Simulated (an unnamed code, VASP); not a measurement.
**Two plane-wave programs on Nb2Te6Mo**

Contents of INCAR:

```
SYSTEM = Nb2Te6Mo
PREC     = Accurate       ! precision mode
ENCUT    = 500            ! plane-wave cutoff, eV
EDIFF    = 1E-6           ! SCF threshold, eV
ISMEAR   = 0              ! smearing method
SIGMA    = 0.1            ! smearing width, eV
LREAL    = .FALSE.        ! projectors in reciprocal space
LASPH    = .TRUE.         ! aspherical terms in the spheres
NELM     = 120            ! most SCF steps
ALGO     = Normal         ! electronic algorithm
ISIF     = 2              ! what is computed and relaxed
LWAVE    = .FALSE.        ! write WAVECAR
LCHARG   = .FALSE.        ! write CHGCAR
GGA      = PE             ! functional
NBANDS   = 48             ! bands
GGA_COMPAT= .FALSE.
```

The input KPOINTS:

```
regular mesh
0
G
  6 6 6
  0 0 0
```

POSCAR

```
Nb2Te6Mo
1.0
    6.2677079203      0.0000000289      0.0000000000
   -3.1338539851      5.4279942680      0.0000000000
    0.0000000000      0.0000000000      7.8393761000
Nb Te Mo
2 6 1
Direct
    0.3333333333      0.6666666667      0.0000000000
    0.6666666667      0.3333333333      0.0000000000
    0.6709380000      0.0000000000      0.7639830000
    0.3290620000      0.3290620000      0.7639830000
    0.0000000000      0.6709380000      0.7639830000
    0.3290620000      0.0000000000      0.2360170000
    0.0000000000      0.3290620000      0.2360170000
    0.6709380000      0.6709380000      0.2360170000
    0.0000000000      0.0000000000      0.0000000000
```

Input for the unnamed code:

```yaml
crystal:
  lattice:
    - [6.2677079203, 2.89e-08, 0.0]
    - [-3.1338539851, 5.427994268, 0.0]
    - [0.0, 0.0, 7.8393761]
  atoms:
    - { symbol: Nb, position: [0.3333333333, 0.6666666667, 0.0] }
    - { symbol: Nb, position: [0.6666666667, 0.3333333333, 0.0] }
    - { symbol: Te, position: [0.670938, 0.0, 0.763983] }
    - { symbol: Te, position: [0.329062, 0.329062, 0.763983] }
    - { symbol: Te, position: [0.0, 0.670938, 0.763983] }
    - { symbol: Te, position: [0.329062, 0.0, 0.236017] }
    - { symbol: Te, position: [0.0, 0.329062, 0.236017] }
    - { symbol: Te, position: [0.670938, 0.670938, 0.236017] }
    - { symbol: Mo, position: [0.0, 0.0, 0.0] }
basis:
  ecutwfc: 420
kpoints:
  mp_grid: { grid: [6, 6, 6] }
hamiltonian:
  xc: pbe
scf:
  occupations: { method: gaussian, width: 0.1 }
  convergence: { dr2_threshold: 1.0e-09 }
  mixing: { preconditioner: ldos }
output:
  forces: true
  eigenvalues: true
  stress: true
```

Alike in both runs: task single point; functional PBE; k mesh 6 × 6 × 6; occupations gaussian, width 0.1 eV; no spin polarisation.

|  | VASP | unnamed code |
| --- | --- | --- |
| version | VASP 6.6.1 | unnamed code |
| potentials or method | VASP PAW PBE potentials, release 64 (Nb_sv, Te, Mo_sv) | scalar-relativistic, plane waves, PAW |
| plane-wave cutoff (eV) | 500 | 420 |
| valence electrons in the cell | 76 | 136 |

The unnamed code gave:

```
gap on the k mesh at the Fermi level (eV)                     : none
pressure (GPa)                                                : 0.0
traceless stress, the component that is largest in VASP (GPa) : 0.02
```

Problem. What did VASP give for the same quantities?

Solution. gap on the k mesh at the Fermi level (eV): none; pressure (GPa): 0.0; traceless stress, the component that is largest in VASP (GPa): 0.06.

A gap of «none» marks a metal or a gap that the smearing closes. VASP's potentials hold 76 valence electrons a cell and the unnamed code's 136, so a difference there can come from the potentials and not from the codes. The unnamed code's warnings: stress scf threshold loose.

Spin-orbit coupling is off throughout.

Time and hardware:

|  | unnamed code | VASP |
| --- | --- | --- |
| wall time | 11 s | not given |
| run on | 4 threads | 1 core |
| processor | Arm Neoverse V1 | virtual AMD Turin |
| launch command | `dft run input.yaml --threads 4 --pin off --max-ram 8192MiB --backend cpu --events-out ev --progress --plain --runs-dir out` | `mpirun -np 1 vasp_std > vasp.out` |

Each time is that of a single run on a host shared with other jobs, which can slow it. A time includes anything else that the run computed. The unnamed code was a development build.
